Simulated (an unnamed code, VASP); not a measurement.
## TiSn2Te3: VASP beside the unnamed code

File INCAR:

```
  PREC = Accurate
  ENCUT = 600
  EDIFF = 1E-6
  ISMEAR = 0
  SIGMA = 0.1
  LREAL = False
  LASPH = True
  NELM = 60
  ALGO = Normal
  ISIF = 3
  LWAVE = False
  LCHARG = False
  GGA = PE
  IBRION = 2
  NSW = 90
  EDIFFG = -0.04
```

File KPOINTS:

```
regular mesh
0
Gamma
  3 3 4
```

File POSCAR:

```
TiSn2Te3
1.0
    5.8973433200      0.0000000000      0.0000000000
   -2.9486716600      5.1072491300      0.0000000000
    0.0000000000      0.0000000000      6.5201483900
Ti Sn Te
1 2 3
Direct
    0.3333333300      0.6666666700      0.0000000000
    0.0000000000      0.0000000000      0.5000000000
    0.3333333300      0.6666666700      0.5000000000
    0.6666666700      0.3333333300      0.5000000000
    0.0000000000      0.0000000000      0.0000000000
    0.6666666700      0.3333333300      0.0000000000
```

Input for the unnamed code:

```yaml
crystal:
  lattice:
    - [5.89734332, 0.0, 0.0]
    - [-2.94867166, 5.10724913, 0.0]
    - [0.0, 0.0, 6.52014839]
  atoms:
    - { symbol: Ti, position: [0.33333333, 0.66666667, 0.0] }
    - { symbol: Sn, position: [0.0, 0.0, 0.5] }
    - { symbol: Sn, position: [0.33333333, 0.66666667, 0.5] }
    - { symbol: Te, position: [0.66666667, 0.33333333, 0.5] }
    - { symbol: Te, position: [0.0, 0.0, 0.0] }
    - { symbol: Te, position: [0.66666667, 0.33333333, 0.0] }
basis:
  ecutwfc: 420
kpoints:
  mp_grid: { grid: [3, 3, 4] }
hamiltonian:
  xc: pbe
scf:
  occupations: { method: gaussian, width: 0.1 }
  lower_state_search: "off"
output:
  forces: true
  stress: true
  eigenvalues: true
relax:
  adjacent_minimum: "off"
  f_tol: 0.04
  max_steps: 70
  cell: { stress_tol: 0.4 }
```

Alike in both runs: task relaxation of cell and atoms; functional PBE; k mesh 3 × 3 × 4; occupations gaussian, width 0.1 eV; no spin polarisation.

|  | VASP | unnamed code |
| --- | --- | --- |
| version | VASP 6.6.1 | unnamed code |
| potentials or method | VASP PAW PBE potentials, release 64 (Ti_sv, Sn_d, Te) | scalar-relativistic, plane waves, PAW |
| plane-wave cutoff (eV) | 600 | 420 |
| valence electrons in the cell | 58 | 88 |

The unnamed code gave:

- gap on the k mesh at the Fermi level, each at its own relaxed structure (eV): none
- relaxed volume (Å³/atom): 27.40
- relaxed length of the cell vector where the two differ most in proportion (Å): 6.104

Which values does VASP return?

gap on the k mesh at the Fermi level, each at its own relaxed structure (eV): none; relaxed volume (Å³/atom): 27.37; relaxed length of the cell vector where the two differ most in proportion (Å): 6.096.

A gap of «none» marks a metal or a gap that the smearing closes. VASP's potentials hold 58 valence electrons a cell and the unnamed code's 88, so a difference there can come from the potentials and not from the codes.

The k mesh is coarse, so the values compare programs but aren't converged. Spin-orbit coupling is off throughout. Noted on VASP's run: the volume moved by over 15 %.

Run times:

|  | VASP | unnamed code |
| --- | --- | --- |
| wall time | not given | 19 s |
| run on | 1 core | 1 thread |
| processor | Intel Xeon 8259CL | AMD EPYC 9R45 (Zen 5) |
| launch command | `mpirun -np 1 vasp_std > vasp.out` | `dft run input.yaml --threads 1 --pin off --max-ram 2560MiB --backend cpu --events-out ev --progress --plain --runs-dir out` |

Each run was timed once on a shared host, so it is rough. The unnamed code's time covers its whole relaxation, of 5 steps. The unnamed code was a development build. These times show the scale of the cost.
